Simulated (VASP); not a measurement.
A run of VASP 6.6.1 is set up as follows.

Contents of INCAR:

```
PREC     = Accurate       # precision mode
ENCUT    = 500            # plane-wave cutoff, eV
EDIFF    = 1E-6           # SCF threshold, eV
ISMEAR   = 0              # smearing method
SIGMA    = 0.1            # smearing width, eV
LREAL    = F              # projectors in reciprocal space
LASPH    = T              # aspherical terms in the spheres
NELM     = 120            # most SCF steps
ALGO     = Normal         # electronic algorithm
ISIF     = 2              # what is computed and relaxed
LWAVE    = F              # write WAVECAR
LCHARG   = T              # write CHGCAR
GGA      = PE             # functional
LELF     = T              # ELF
LVHAR    = T            
NBANDS   = 13             # bands
GGA_COMPAT= F
```

KPOINTS

```
Automatic mesh
0
Gamma
  18 18 18
```

Contents of POSCAR:

```
W
1.0
   -1.5918580603      1.5918580603      1.5918580603
    1.5918580603     -1.5918580603      1.5918580603
    1.5918580603      1.5918580603     -1.5918580603
W
1
Direct
    0.0000000000      0.0000000000      0.0000000000
```

Potentials or basis: VASP PAW PBE potentials, release 64 (W_sv).

Launch:

```sh
$ cat potpaw_PBE.64/W_sv/POTCAR > POTCAR
$ mpirun -np 1 vasp_std > vasp.out
```

Problem. Predict the pressure.

Solution. 0.4 GPa.

Problem. Estimate the band gap on the k mesh.

Solution. Zero (bands 7 and 8 overlap by 6.24 eV).

Caveat: spin-orbit coupling is left out, which moves the levels of the heavy elements.

Cost: the PBE single point behind this took 22 s of wall time on one MPI rank of Intel Xeon (Emerald Rapids). The host was shared with other jobs, which can slow a run.
